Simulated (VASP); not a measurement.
# Fe (P6_3/mmc) in VASP: single point with PBE

Aim: the single point of Fe with PBE.

All numbers are computed with VASP 6.6.1; they aren't measurements. Logs are shortened: lines on timing, memory, paths and dates and some standing lists are left out, and cuts for length are marked.

## 1. The cell of the first run

It takes space group P6_3/mmc (No. 194, hexagonal). The conventional cell has a = 2.535 Å, b = 2.535 Å, c = 8.662 Å, α = 90.00°, β = 90.00°, γ = 120.00°. Within 3.3 Å of Fe (site symmetry -3m) lie 12 Fe at 2.53 to 2.61 Å. Fe (site symmetry -6m2) has 12 Fe at 2.53 to 2.61 Å within 3.3 Å.

This isn't the form of Fe at room conditions, which is bcc.

## 2. Single point, PBE, collinear spin, ferromagnetic start

Contents of INCAR:

```
SYSTEM = Fe
PREC     = Accurate       ! precision mode
ENCUT    = 520            ! plane-wave cutoff, eV
EDIFF    = 1E-6           ! SCF threshold, eV
ISMEAR   = 0              ! smearing method
SIGMA    = 0.1            ! smearing width, eV
LREAL    = .False.        ! projectors in reciprocal space
LASPH    = .True.         ! aspherical terms in the spheres
NELM     = 150            ! most SCF steps
ALGO     = Fast           ! electronic algorithm
ISIF     = 2              ! what is computed and relaxed
LWAVE    = .False.        ! write WAVECAR
LCHARG   = .True.         ! write CHGCAR
ISPIN    = 2              ! spin polarisation
MAGMOM   = 2.92 2.88 2.92 2.88 ! initial moments
LORBIT   = 11             ! projections on sites
LMAXMIX  = 4              ! l up to which the mixer works
GGA      = PE             ! functional
LELF     = .True.         ! ELF
LVHAR    = .True.       
NBANDS   = 28             ! bands
```

Contents of KPOINTS:

```
regular mesh
0
Gamma
  18 18 6
  0 0 0
```

Contents of POSCAR:

```
Fe
1.0
    2.5348024551      0.0000000000      0.0000000000
   -1.2674012276      2.1952033197      0.0000000000
    0.0000000000      0.0000000000      8.6616397089
Fe
4
Direct
    0.0000000000      0.0000000000      0.0000000000
    0.3333333333      0.6666666667      0.2500000000
    0.0000000000      0.0000000000      0.5000000000
    0.6666666667      0.3333333333      0.7500000000
```

Potentials or basis: VASP PAW PBE potentials, release 64 (Fe).

On the command line:

```bash
$ cat potpaw_PBE.64/Fe/POTCAR > POTCAR
$ mpirun -np 1 vasp_std > vasp.out
```

OUTCAR:

```text
SYSTEM = Fe
   PREC = Accurate
   ENCUT = 520
   EDIFF = 1E-6
   ISMEAR = 0
   LREAL = .False.
   LASPH = .True.
   NELM = 150
   ISIF = 2
   ISPIN = 2
   LORBIT = 11
   GGA = PE

 ion  position               nearest neighbor table
   1  0.000  0.000  0.000-   2 2.61   4 2.61   4 2.61   2 2.61   4 2.61   2 2.61
   2  0.333  0.667  0.250-   1 2.61   3 2.61   1 2.61   3 2.61   1 2.61   3 2.61
   3  0.000  0.000  0.500-   2 2.61   4 2.61   4 2.61   2 2.61   4 2.61   2 2.61
   4  0.667  0.333  0.750-   1 2.61   3 2.61   1 2.61   3 2.61   1 2.61   3 2.61

  LATTYP: Found a hexagonal cell.
 ALAT       =     2.5348024551
 C/A-ratio  =     3.4170866812

  Lattice vectors:

 A1 = (   2.5348024551,   0.0000000000,   0.0000000000)
 A2 = (  -1.2674012276,   2.1952033197,   0.0000000000)
 A3 = (   0.0000000000,   0.0000000000,   8.6616397089)

Analysis of symmetry for initial positions (statically):
=====================================================================
 Subroutine PRICEL returns:
 Original cell was already a primitive cell.

 Routine SETGRP: Setting up the symmetry group for a
 hexagonal supercell.

 Subroutine GETGRP returns: Found 24 space group operations
 (whereof 12 operations were pure point group operations)
 out of a pool of 24 trial point group operations.

The static configuration has the point symmetry D_3d.
 The point group associated with its full space group is D_6h.

Analysis of symmetry for dynamics (positions and initial velocities):
=====================================================================
 Subroutine PRICEL returns:
 Original cell was already a primitive cell.

 Routine SETGRP: Setting up the symmetry group for a
 hexagonal supercell.

 Subroutine GETGRP returns: Found 24 space group operations
 (whereof 12 operations were pure point group operations)
 out of a pool of 24 trial point group operations.

The dynamic configuration has the point symmetry D_3d.
 The point group associated with its full space group is D_6h.

Analysis of structural, dynamic, and magnetic symmetry:
=====================================================================
 Subroutine PRICEL returns:
 Original cell was already a primitive cell.

 Routine SETGRP: Setting up the symmetry group for a
 hexagonal supercell.

 Subroutine GETGRP returns: Found 24 space group operations
 (whereof 12 operations were pure point group operations)
 out of a pool of 24 trial point group operations.

The overall configuration has the point symmetry D_3d.
[... 133 lines left out ...]
   LEPSILON=     F    determine dielectric tensor
   LRPA    =     F    only Hartree local field effects (RPA)
 spin polarized calculation
 RMM-DIIS sequential band-by-band and
 Gauss-broadening in eV      SIGMA  =   0.10
  energy-cutoff  :      520.00
  volume of cell :       48.20
 maximum number of plane-waves:      1328
 NGX is ok and might be reduce to    20
   NGX =  9   NGY =  9   NGZ = 33

 number of electron      31.9999992 magnetization       9.7001017

 number of electron      31.9999992 magnetization      10.3431234

 Free energy of the ion-electron system (eV)
  ---------------------------------------------------
  ext. energy  EPLUGINS =         0.00000000
  ---------------------------------------------------
  free energy    TOTEN  =       -32.28642506 eV

  energy without entropy =      -32.26194265  energy(sigma->0) =      -32.27418385

 E-fermi :   5.4833     XC(G=0): -12.7666

 val. band max:        5.4808112793   @ k =   0.2222   0.1111   0.0000
 cond. band min:       5.4858047456   @ k =   0.1667  -0.0000   0.0000
 fundamental gap:      0.0049934664
 Fermi energy:         5.4832691901

 spin component 1

 k-point     1 :       0.0000    0.0000    0.0000
  band No.  band energies     occupation
      1      -2.9023      1.00000
      2      -0.9583      1.00000
      3      -0.9350      1.00000
      4       0.6086      1.00000
      5       2.6445      1.00000
      6       2.7010      1.00000
[... 733 lines left out ...]
     27      14.6547      0.00000
     28      15.3082      0.00000

 [... further k-points ...]

 spin component 2

 k-point     1 :       0.0000    0.0000    0.0000
  band No.  band energies     occupation
      1      -2.6336      1.00000
      2      -0.6096      1.00000
      3      -0.5965      1.00000
      4       1.8996      1.00000
      5       4.5159      1.00000
      6       4.5364      1.00000
[... 733 lines left out ...]
     27      15.8380      0.00000
     28      16.3522      0.00000

 [... further k-points ...]

------------------------ aborting loop because EDIFF is reached ----------------------------------------

  FORCE on cell =-STRESS in cart. coord.  units (eV):
  Direction    XX          YY          ZZ          XY          YZ          ZX
  --------------------------------------------------------------------------------------
  -------------------------------------------------------------------------------------
  Total       -0.0912142     -0.0912142     -0.0176146      0.0000000      0.0000000      0.0000000
  in kB       -3.0321721     -3.0321721     -0.5855512      0.0000000      0.0000000      0.0000000
  external PRESSURE =      -2.2166318 kB  Pullay stress =       0.0000000 kB

 VOLUME and BASIS-vectors are now :
 -----------------------------------------------------------------------------
  energy-cutoff  :      520.00
  volume of cell :       48.20
      direct lattice vectors                 reciprocal lattice vectors
     2.534802455  0.000000000  0.000000000     0.394508060  0.227769335  0.000000000
    -1.267401228  2.195203320  0.000000000     0.000000000  0.455538670  0.000000000
     0.000000000  0.000000000  8.661639709     0.000000000  0.000000000  0.115451581

 POSITION                                       TOTAL-FORCE (eV/Angst)
 -----------------------------------------------------------------------------------
      0.00000      0.00000      0.00000        -0.000000      0.000000      0.000000
     -0.00000      1.46347      2.16541        -0.000000      0.000000      0.000000
      0.00000      0.00000      4.33082        -0.000000      0.000000      0.000000
      1.26740      0.73173      6.49623         0.000000     -0.000000      0.000000
 -----------------------------------------------------------------------------------
    total drift:                                0.000000     -0.000000      0.000000

  FREE ENERGIE OF THE ION-ELECTRON SYSTEM (eV)
  ---------------------------------------------------
  free  energy   TOTEN  =       -32.2864250566 eV

  energy  without entropy=      -32.2619426481  energy(sigma->0) =      -32.27418385

 total charge

# of ion       s       p       d       tot
------------------------------------------
    1        0.474   0.490   6.197   7.161
    2        0.472   0.491   6.196   7.159
    3        0.474   0.490   6.197   7.161
    4        0.472   0.491   6.196   7.159
--------------------------------------------------
tot          1.892   1.961  24.788  28.641

 magnetization (x)

# of ion       s       p       d       tot
------------------------------------------
    1       -0.016  -0.040   2.632   2.576
    2       -0.015  -0.040   2.634   2.579
    3       -0.016  -0.040   2.632   2.576
    4       -0.015  -0.040   2.634   2.579
--------------------------------------------------
tot         -0.062  -0.160  10.531  10.309
```

OSZICAR:

```text
N       E                     dE             d eps       ncg     rms          rms(c)
DAV:   1     0.225859149064E+03    0.22586E+03   -0.13963E+04 17000   0.147E+03
DAV:   2    -0.234157329304E+02   -0.24927E+03   -0.23403E+03 16576   0.300E+02
DAV:   3    -0.358442813073E+02   -0.12429E+02   -0.11460E+02 17892   0.946E+01
DAV:   4    -0.360107313066E+02   -0.16645E+00   -0.16606E+00 18280   0.122E+01
DAV:   5    -0.360121345300E+02   -0.14032E-02   -0.14032E-02 18284   0.882E-01    0.219E+01
RMM:   6    -0.321588503793E+02    0.38533E+01   -0.28254E+01 17334   0.585E+01    0.164E+01
RMM:   7    -0.321755141321E+02   -0.16664E-01   -0.30528E+00 17290   0.207E+01    0.674E+00
RMM:   8    -0.322952754711E+02   -0.11976E+00   -0.53712E-01 17282   0.434E+00    0.441E+00
RMM:   9    -0.326784948395E+02   -0.38322E+00   -0.40726E-01 19162   0.565E+00    0.949E+00
RMM:  10    -0.322585857354E+02    0.41991E+00   -0.21481E-01 18259   0.505E+00    0.147E+00
RMM:  11    -0.322860705670E+02   -0.27485E-01   -0.31520E-02 17361   0.159E+00    0.612E-01
RMM:  12    -0.322863032655E+02   -0.23270E-03   -0.43850E-03 18197   0.535E-01    0.105E-01
RMM:  13    -0.322863963255E+02   -0.93060E-04   -0.57905E-04 18138   0.157E-01    0.621E-02
RMM:  14    -0.322864222481E+02   -0.25923E-04   -0.88037E-05 18545   0.685E-02    0.353E-02
RMM:  15    -0.322864236692E+02   -0.14212E-05   -0.21124E-05 18450   0.301E-02    0.121E-02
RMM:  16    -0.322864247773E+02   -0.11081E-05   -0.35321E-06 13967   0.152E-02    0.552E-03
RMM:  17    -0.322864250566E+02   -0.27928E-06   -0.94916E-07 11247   0.672E-03
   1 F= -.32286425E+02 E0= -.32274184E+02  d E =-.244824E-01  mag=    10.3429
```

stdout:

```text
POSCAR found type information on POSCAR Fe
 POSCAR found :  1 types and       4 ions
 scaLAPACK will be used
 LDA part: xc-table for (Slater+PW92), standard interpolation
 POSCAR, INCAR and KPOINTS ok, starting setup
 FFT: planning ... GRIDC
 FFT: planning ... GRID_SOFT
 FFT: planning ... GRID
 WAVECAR not read
 entering main loop
```

It took 3.6 min on 1 thread of AMD EPYC 9R45 (Zen 5), shared host; peak memory 0.35 GiB.

Results:

```
Free energy                                           : -32.2864 eV
Pressure                                              : -0.2 GPa
Net moment                                            : 10.34 μB per cell
Site moments                                          : Fe +2.58 μB
Valence electrons inside the program's atomic spheres : Fe 7.16
```

Levels at points of the mesh, in eV from the Fermi level:
Spin up:
```csv
k point,band 17,band 18,band 19,band 20,band 21,band 22,band 23,band 24,band 25,band 26
"(0.00, 0.00, 0.00)",-1.57,-1.22,-1.22,-1.06,-1.06,-0.68,-0.68,-0.62,5.40,12.83
"(0.50, 0.00, 0.00)",-0.32,-0.31,-0.30,-0.27,0.45,1.40,2.56,3.12,6.77,6.79
"(0.00, 0.00, 0.50)",-1.42,-1.42,-1.42,-1.42,-0.83,-0.83,-0.83,-0.83,7.97,7.97
"(0.50, 0.00, 0.50)",-0.37,-0.37,-0.28,-0.28,1.39,1.39,2.80,2.80,7.02,7.02
```
Spin down:
```tsv
k point	band 9	band 10	band 11	band 12	band 13	band 14
(0.00, 0.00, 0.00)	0.01	0.01	0.02	0.02	0.22	0.22
(0.50, 0.00, 0.00)	-0.73	-0.02	0.23	1.00	1.20	1.20
(0.00, 0.00, 0.50)	0.06	0.06	0.06	0.06	0.19	0.19
(0.50, 0.00, 0.50)	-0.11	-0.11	0.50	0.50	0.60	0.60
```
